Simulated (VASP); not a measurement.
# AcP (P6_3/mmc) in VASP: notebook

AcP is run at these levels: PBEsol; tasks: single point, relaxation of shape and atoms at fixed volume.

Everything below comes from runs of VASP 6.6.1. Logs are shortened: lines on timing, memory, paths and dates and some standing lists are left out, and cuts for length are marked.

**1. The cell of the first run**

Symmetry: P6_3/mmc, No. 194, hexagonal system. The conventional cell has a = 4.274 Å, b = 4.274 Å, c = 7.463 Å, α = 90.00°, β = 90.00°, γ = 120.00°. Ac (site symmetry -6m2) has 6 P at 3.09 Å within 4.1 Å. P (site symmetry -3m) has 6 Ac at 3.09 Å and 2 P at 3.73 Å within 4.1 Å.

**2. Single point, PBEsol**

Contents of INCAR:

```
ALGO     = Normal         # electronic algorithm
EDIFF    = 1E-6           # SCF threshold, eV
ENCUT    = 520            # plane-wave cutoff, eV
GGA      = PS             # functional
ISIF     = 2              # what is computed and relaxed
ISMEAR   = 0              # smearing method
LASPH    = True           # aspherical terms in the spheres
LCHARG   = False          # write CHGCAR
LREAL    = False          # projectors in reciprocal space
LWAVE    = False          # write WAVECAR
NBANDS   = 24             # bands
NELM     = 100            # most SCF steps
PREC     = Accurate       # precision mode
SIGMA    = 0.05           # smearing width, eV
```

Contents of KPOINTS:

```
k-points
0
Gamma
  8 8 4
```

Contents of POSCAR:

```
AcP
1.0
    4.2740004960      0.0000000000      0.0000000000
   -2.1370002480      3.7013930053      0.0000000000
    0.0000000000      0.0000000000      7.4629506911
Ac P
2 2
Direct
    0.3333333333      0.6666666667      0.2500000000
    0.6666666667      0.3333333333      0.7500000000
    0.0000000000      0.0000000000      0.0000000000
    0.0000000000      0.0000000000      0.5000000000
```

Potentials or basis: VASP PAW PBE potentials, release 64 (Ac, P).

The run is started by

```
cat potpaw_PBE.64/Ac/POTCAR potpaw_PBE.64/P/POTCAR > POTCAR
mpirun -np 1 vasp_std > vasp.out
```

OUTCAR:

```text
EDIFF = 1E-6
   ENCUT = 520
   GGA = PS
   ISIF = 2
   ISMEAR = 0
   LASPH = True
   LREAL = False
   NELM = 100
   PREC = Accurate

 ion  position               nearest neighbor table
   1  0.333  0.667  0.250-   3 3.09   4 3.09   3 3.09   4 3.09   3 3.09   4 3.09
   2  0.667  0.333  0.750-   3 3.09   4 3.09   3 3.09   4 3.09   3 3.09   4 3.09
   3  0.000  0.000  0.000-   1 3.09   2 3.09   1 3.09   2 3.09   2 3.09   1 3.09
   4  0.000  0.000  0.500-   1 3.09   2 3.09   1 3.09   2 3.09   2 3.09   1 3.09

  LATTYP: Found a hexagonal cell.
 ALAT       =     4.2740004960
 C/A-ratio  =     1.7461277082

  Lattice vectors:

 A1 = (   4.2740004960,   0.0000000000,   0.0000000000)
 A2 = (  -2.1370002480,   3.7013930053,   0.0000000000)
 A3 = (   0.0000000000,   0.0000000000,   7.4629506911)

Analysis of symmetry for initial positions (statically):
=====================================================================
 Subroutine PRICEL returns:
 Original cell was already a primitive cell.

 Routine SETGRP: Setting up the symmetry group for a
 hexagonal supercell.

 Subroutine GETGRP returns: Found 24 space group operations
 (whereof 12 operations were pure point group operations)
 out of a pool of 24 trial point group operations.

The static configuration has the point symmetry D_3d.
 The point group associated with its full space group is D_6h.

Analysis of symmetry for dynamics (positions and initial velocities):
=====================================================================
 Subroutine PRICEL returns:
 Original cell was already a primitive cell.

 Routine SETGRP: Setting up the symmetry group for a
 hexagonal supercell.

 Subroutine GETGRP returns: Found 24 space group operations
 (whereof 12 operations were pure point group operations)
 out of a pool of 24 trial point group operations.

The dynamic configuration has the point symmetry D_3d.
 The point group associated with its full space group is D_6h.

 Subroutine INISYM returns: Found 24 space group operations
 (whereof 12 operations are pure point group operations),
 and found     1 'primitive' translations

----------------------------------------------------------------------------------------

                                     Primitive cell
[... 86 lines left out ...]
   PREC   = accura    normal or accurate (medium, high low for compatibility)
   ISTART =      0    job   : 0-new  1-cont  2-samecut
   ICHARG =      2    charge: 1-file 2-atom 10-const
   ISPIN  =      1    spin polarized calculation?
   LNONCOLLINEAR =      F non collinear calculations
   LSORBIT =      F    spin-orbit coupling
   LASPH  =      T    aspherical Exc in radial PAW
   ENCUT  =  520.0 eV  38.22 Ry    6.18 a.u.   7.95  7.95 13.88*2*pi/ulx,y,z
   NELM   =    100;   NELMIN=  2; NELMDL= -5     # of ELM steps
   EDIFF  = 0.1E-05   stopping-criterion for ELM
   LREAL  =      F    real-space projection
   EDIFFG = 0.1E-04   stopping-criterion for IOM
   NSW    =      0    number of steps for IOM
   IBRION =     -1    ionic relax: 0-MD 1-quasi-New 2-CG
   NFREE  =      0    steps in history (QN), initial steepest desc. (CG)
   ISIF   =      2    stress and relaxation
   ISYM   =      2    0-nonsym 1-usesym 2-fastsym
   POTIM  = 0.5000    time-step for ionic-motion
   TEBEG  =    0.0;   TEEND  =   0.0 temperature during run
   PSTRESS=    0.0 pullay stress
   NELECT =      32.0000    total number of electrons
   NUPDOWN=      -1.0000    fix difference up-down
   EMIN   =  10.00;   EMAX   =-10.00  energy-range for DOS
   EFERMI =   0.00;   METHOD = LEGACY
   ISMEAR =     0;   SIGMA  =   0.05  broadening in eV -4-tet -1-fermi 0-gaus
   EFERMI_NEDOS =   21; number of points for ismear=-14 and -15
   IALGO  =     38    algorithm
   IMIX   =      4    mixing-type and parameters
     AMIX     =   0.40;   BMIX     =  1.00
     AMIX_MAG =   1.60;   BMIX_MAG =  1.00
  volume/ion in A,a.u.               =      29.52       199.18
  Fermi-wavevector in a.u.,A,eV,Ry     =   1.059468  2.002105 15.272179  1.122473
  Thomas-Fermi vector in A             =   2.194815
   LORBIT       =      0    0 simple, 1 ext, 2 COOP (PROOUT), +10 PAW based schemes
   GGA     = PS    functional components
   LHFCALC =     F    Hartree Fock is set to
   AEXX    =    0.0000 exact exchange contribution
   IVDW    =     0    specifies the selected vdW correction
   LEPSILON=     F    determine dielectric tensor
   LRPA    =     F    only Hartree local field effects (RPA)
 non-spin polarized calculation
 Gauss-broadening in eV      SIGMA  =   0.05
  energy-cutoff  :      520.00
  volume of cell :      118.06
 maximum number of plane-waves:      3206
 NGX is ok and might be reduce to    32
   NGX = 15   NGY = 15   NGZ = 27

 number of electron      32.0000001 magnetization

 Free energy of the ion-electron system (eV)
  ---------------------------------------------------
  ext. energy  EPLUGINS =         0.00000000
  ---------------------------------------------------
  free energy    TOTEN  =       -26.02155586 eV

  energy without entropy =      -26.02009217  energy(sigma->0) =      -26.02082401

 E-fermi :   6.0221     XC(G=0):  -9.9008

 val. band max:        5.9926577947   @ k =   0.5000   0.0000   0.0000
 cond. band min:       6.0653790828   @ k =   0.1250   0.0000   0.0000
 fundamental gap:      0.0727212882
 Fermi energy:         6.0221219662

 k-point     1 :       0.0000    0.0000    0.0000
  band No.  band energies     occupation
      1     -28.5389      2.00000
      2     -28.5146      2.00000
      3      -9.0136      2.00000
      4      -8.1488      2.00000
      5      -8.1488      2.00000
      6      -8.1261      2.00000
[... 637 lines left out ...]
     23      11.1240      0.00000
     24      11.1240      0.00000

 [... further k-points ...]
[... 5 lines left out ...]
  --------------------------------------------------------------------------------------
  -------------------------------------------------------------------------------------
  Total        0.0563080      0.0563080      0.0445722      0.0000000     -0.0000000      0.0000000
  in kB        0.7641351      0.7641351      0.6048734      0.0000000     -0.0000000      0.0000000
  external PRESSURE =       0.7110479 kB  Pullay stress =       0.0000000 kB

 VOLUME and BASIS-vectors are now :
 -----------------------------------------------------------------------------
  energy-cutoff  :      520.00
  volume of cell :      118.06
      direct lattice vectors                 reciprocal lattice vectors
     4.274000496  0.000000000  0.000000000     0.233972832  0.135084278  0.000000000
    -2.137000248  3.701393005  0.000000000     0.000000000  0.270168555  0.000000000
     0.000000000  0.000000000  7.462950691     0.000000000  0.000000000  0.133995258

 POSITION                                       TOTAL-FORCE (eV/Angst)
 -----------------------------------------------------------------------------------
     -0.00000      2.46760      1.86574         0.000000     -0.000000      0.000000
      2.13700      1.23380      5.59721        -0.000000      0.000000      0.000000
      0.00000      0.00000      0.00000         0.000000     -0.000000      0.000000
      0.00000      0.00000      3.73148         0.000000     -0.000000      0.000000
 -----------------------------------------------------------------------------------
    total drift:                               -0.000000      0.000000     -0.000000

  FREE ENERGIE OF THE ION-ELECTRON SYSTEM (eV)
  ---------------------------------------------------
  free  energy   TOTEN  =       -26.0215558567 eV

  energy  without entropy=      -26.0200921696  energy(sigma->0) =      -26.02082401
```

stdout:

```text
POSCAR found type information on POSCAR AcP
 POSCAR found :  2 types and       4 ions
 scaLAPACK will be used
 -----------------------------------------------------------------------------
|                                                                             |
|                                                                             |
|     You enforced a specific xc type in the INCAR file but a different       |
|     I HOPE YOU KNOW WHAT YOU ARE DOING!                                     |
|                                                                             |
 -----------------------------------------------------------------------------

 LDA part: xc-table for (Slater+PW92), standard interpolation
 POSCAR, INCAR and KPOINTS ok, starting setup
 FFT: planning ... GRIDC
 FFT: planning ... GRID_SOFT
 FFT: planning ... GRID
 WAVECAR not read
 entering main loop
```

It took 76 s on 1 thread of Intel Xeon Platinum 8259CL at 2.50GHz (Skylake/Cascade Lake), shared host; peak memory 0.28 GiB.

What came out:

```yaml
Free_energy: -26.0216 eV
Pressure: 0.1 GPa
Band_gap_on_the_k_mesh: zero (bands 16 and 17 overlap by 0.30 eV)
```

Caveat: the PAW data sets were made with another functional, which shifts forces and pressure a little; spin-orbit coupling is left out, which moves the levels of the heavy elements.

**3. Relaxation of shape and atoms at fixed volume, PBEsol**

Contents of INCAR:

```
PREC     = Accurate       # precision mode
ENCUT    = 600            # plane-wave cutoff, eV
EDIFF    = 1E-7           # SCF threshold, eV
ISMEAR   = 0              # smearing method
SIGMA    = 0.05           # smearing width, eV
LREAL    = F              # projectors in reciprocal space
LASPH    = T              # aspherical terms in the spheres
NELM     = 100            # most SCF steps
ALGO     = Normal         # electronic algorithm
ISIF     = 4              # what is computed and relaxed
LWAVE    = F              # write WAVECAR
LCHARG   = F              # write CHGCAR
GGA      = PS             # functional
IBRION   = 2              # ionic algorithm
NSW      = 60             # ionic steps
EDIFFG   = -0.01          # ionic threshold
```

Contents of KPOINTS:

```
regular mesh
0
Gamma
  8 8 4
```

Contents of POSCAR:

```
AcP
1.0
    4.2810377600      0.0000000000      0.0000000000
   -2.1405188800      3.7074874548      0.0000000000
    0.0000000000      0.0000000000      7.4384353321
Ac P
2 2
Direct
    0.3333333333      0.6666666667      0.2500000000
    0.6666666667      0.3333333333      0.7500000000
    0.0000000000      0.0000000000      0.0000000000
    0.0000000000      0.0000000000      0.5000000000
```

Potentials or basis: VASP PAW PBE potentials, release 64 (Ac, P).

The run is started by

```
cat potpaw_PBE.64/Ac/POTCAR potpaw_PBE.64/P/POTCAR > POTCAR
mpirun -np 1 vasp_std > vasp.out
```

Run time: 2.8 min. Hardware: 1 thread of Intel Xeon Platinum 8259CL at 2.50GHz (Skylake/Cascade Lake), shared host; peak memory 0.34 GiB.

The run converged. Its results:

| Property | Result |
| --- | --- |
| Free energy | -26.0218 eV |
| Energy gained by relaxing | 0.1 meV/atom |
| Ionic steps | 3 |
| Pressure after relaxing | 0.1 GPa |
| Band gap on the k mesh | zero (bands 16 and 17 overlap by 0.30 eV) |

Step by step:
| step | energy change (eV) | largest force (eV/Å) | pressure (GPa) | volume (Å³) |
| --- | --- | --- | --- | --- |
| 1 | 0.0000 | 0.0000 | 0.11 | 118.06 |
| 2 | -0.0005 | 0.0000 | 0.08 | 118.06 |
| 3 | -0.0005 | 0.0000 | 0.07 | 118.06 |

Final structure:
```cif
data_structure
_symmetry_space_group_name_H-M 'P 1'
_symmetry_Int_Tables_number 1
_cell_length_a 4.2742
_cell_length_b 4.2742
_cell_length_c 7.4622
_cell_angle_alpha 90.000
_cell_angle_beta 90.000
_cell_angle_gamma 120.000
_cell_volume 118.06
loop_
_atom_site_label
_atom_site_type_symbol
_atom_site_fract_x
_atom_site_fract_y
_atom_site_fract_z
_atom_site_occupancy
Ac1 Ac 0.33333 0.66667 0.25000 1
Ac2 Ac 0.66667 0.33333 0.75000 1
P1 P 0.00000 0.00000 0.00000 1
P2 P 0.00000 0.00000 0.50000 1
```

Levels at points of the mesh, in eV from the Fermi level:
```
           k point  band 12  band 13  band 14  band 15  band 16  band 17  band 18  band 19  band 20
(0.00, 0.00, 0.00)    -1.40    -1.40    -0.96    -0.96     0.27     0.86     1.46     1.72     1.72
(0.50, 0.00, 0.00)    -1.96    -1.91    -1.78    -0.45    -0.14    -0.03     2.27     3.17     3.75
(0.00, 0.00, 0.50)    -2.36    -1.27    -1.27    -1.27    -1.27     2.31     2.31     2.85     2.85
(0.50, 0.00, 0.50)    -2.42    -1.94    -1.94    -1.26    -1.26     1.29     1.29     4.47     4.48
```

Caveat: the PAW data sets were made with another functional, which shifts forces and pressure a little; spin-orbit coupling is left out, which moves the levels of the heavy elements.

**4. Single point, PBEsol**

This run uses another cell than the first one, of 33.06 Å³/atom.

Contents of INCAR:

```
  PREC = Accurate
  ENCUT = 520
  EDIFF = 1E-6
  ISMEAR = 0
  SIGMA = 0.05
  LREAL = F
  LASPH = T
  NELM = 100
  ALGO = Normal
  ISIF = 2
  LWAVE = F
  LCHARG = T
  GGA = PS
  LELF = T
  LVHAR = T
  NBANDS = 24
```

Contents of KPOINTS:

```
Automatic mesh
0
Gamma
  4 4 4
```

Contents of POSCAR:

```
AcP
1.0
    4.7852034167      0.0000000000      0.0000000000
   -2.3926017083      4.1441077212      0.0000000000
    0.0000000000      0.0000000000      6.6694020541
Ac P
2 2
Direct
    0.3333333333      0.6666666667      0.2500000000
    0.6666666667      0.3333333333      0.7500000000
    0.0000000000      0.0000000000      0.0000000000
    0.0000000000      0.0000000000      0.5000000000
```

The run is started by

```
cat potpaw_PBE.64/Ac/POTCAR potpaw_PBE.64/P/POTCAR > POTCAR
mpirun -np 1 vasp_std > vasp.out
```

Run time: 42 s. Hardware: 1 thread of Intel Xeon Platinum 8259CL at 2.50GHz (Skylake/Cascade Lake), shared host; peak memory 0.26 GiB.

Results (log left out):

```
Free energy            : -25.1535 eV
Pressure               : -7.1 GPa
Band gap on the k mesh : 0.25 eV (least direct gap 0.31 eV)
```

Stress tensor (GPa, compression positive):
```
-9.76  0.00  0.00
 0.00 -9.76  0.00
 0.00  0.00 -1.70
```

Levels at points of the mesh, in eV from the valence-band top:
```csv
k point,band 14,band 15,band 16,band 17,band 18,band 19
"(0.00, 0.00, 0.00)",-1.43,-1.43,-0.04,1.30,1.32,1.32
"(0.50, 0.00, 0.00)",-1.46,-1.30,-0.33,1.15,2.28,2.46
"(0.00, 0.00, 0.50)",-2.02,-1.94,-1.94,1.51,1.51,2.63
"(0.50, 0.00, 0.50)",-1.72,-1.58,-1.58,0.97,0.97,3.11
```

Caveat: the stress differs along the axes, from -10 to -2 GPa; the PAW data sets were made with another functional, which shifts forces and pressure a little; spin-orbit coupling is left out, which moves the levels of the heavy elements. A k mesh can miss the band edges.

**5. Single point, PBEsol**

This run uses another cell than the first one, of 33.06 Å³/atom.

Contents of INCAR:

```
ALGO = Normal
EDIFF = 1E-7
ENCUT = 520
GGA = PS
ISIF = 2
ISMEAR = 0
LASPH = T
LCHARG = T
LELF = T
LREAL = F
LVHAR = T
LWAVE = F
NBANDS = 24
NELM = 100
PREC = Accurate
SIGMA = 0.05
```

Contents of KPOINTS:

```
k-points
0
Gamma
  4 4 4
```

Contents of POSCAR:

```
AcP
1.0
    4.4596318731      0.0000000000      0.0000000000
   -2.2298159365      3.8621544936      0.0000000000
    0.0000000000      0.0000000000      7.6787351040
Ac P
2 2
Direct
    0.3333333333      0.6666666667      0.2500000000
    0.6666666667      0.3333333333      0.7500000000
    0.0000000000      0.0000000000      0.0000000000
    0.0000000000      0.0000000000      0.5000000000
```

The run is started by

```
cat potpaw_PBE.64/Ac/POTCAR potpaw_PBE.64/P/POTCAR > POTCAR
mpirun -np 1 vasp_std > vasp.out
```

Run time: 56 s. Hardware: 1 thread of Intel Xeon Platinum 8259CL at 2.50GHz (Skylake/Cascade Lake), shared host; peak memory 0.27 GiB.

Results (log left out):

* Free energy: -25.7184 eV
* Pressure: -6.2 GPa
* Band gap on the k mesh: zero (bands 16 and 17 overlap by 0.29 eV)

Stress tensor (GPa, compression positive):
```
-6.28  0.00  0.00
 0.00 -6.28  0.00
 0.00  0.00 -6.10
```

Levels at points of the mesh, in eV from the Fermi level:
| k point | band 12 | band 13 | band 14 | band 15 | band 16 | band 17 | band 18 | band 19 | band 20 | band 21 |
| --- | --- | --- | --- | --- | --- | --- | --- | --- | --- | --- |
| (0.00, 0.00, 0.00) | -1.32 | -1.32 | -0.88 | -0.88 | 0.27 | 1.01 | 1.13 | 1.70 | 1.70 | 2.26 |
| (0.50, 0.00, 0.00) | -1.83 | -1.82 | -1.73 | -0.56 | -0.05 | -0.02 | 2.24 | 2.92 | 3.41 | 3.93 |
| (0.00, 0.00, 0.50) | -2.23 | -1.18 | -1.18 | -1.18 | -1.18 | 2.09 | 2.09 | 2.70 | 2.70 | 2.94 |
| (0.50, 0.00, 0.50) | -2.36 | -1.73 | -1.73 | -1.21 | -1.21 | 1.20 | 1.20 | 4.14 | 4.14 | 4.16 |

Caveat: the k points lie up to 0.41 Å⁻¹ apart; the PAW data sets were made with another functional, which shifts forces and pressure a little; spin-orbit coupling is left out, which moves the levels of the heavy elements.

**6. Summary**

| task | cell | k mesh | cutoff (eV) | gap on the mesh (eV) | pressure (GPa) |
| --- | --- | --- | --- | --- | --- |
| single point | a = 4.274, b = 4.274, c = 7.463 Å, angles 90.0, 90.0, 120.0°, 4 atoms | 8 × 8 × 4 | 520 | none | 0.1 |
| relaxation of shape and atoms at fixed volume | relaxed from a = 4.281, b = 4.281, c = 7.438 Å, angles 90.0, 90.0, 120.0°, 4 atoms | 8 × 8 × 4 | 600 | none | 0.1 |
| single point | a = 4.785, b = 4.785, c = 6.669 Å, angles 90.0, 90.0, 120.0°, 4 atoms | 4 × 4 × 4 | 520 | 0.25 | -7.1 |
| single point | a = 4.460, b = 4.460, c = 7.679 Å, angles 90.0, 90.0, 120.0°, 4 atoms | 4 × 4 × 4 | 520 | none | -6.2 |

Alike in all rows: level PBEsol; potentials or basis VASP PAW PBE potentials, release 64 (Ac, P); no spin polarisation; smearing gaussian 0.05 eV.

Caveats: some runs use coarse meshes; the PAW data sets were made with another functional, which shifts forces and pressure a little; spin-orbit coupling is left out, which moves the levels of the heavy elements; the stress differs along the axes, from -10 to -2 GPa (at least some runs).

Total energies depend on the potentials used, so only differences within one code and one set of settings carry meaning.

The gap in the log of VASP goes by the Fermi energy; the results here count the filled bands.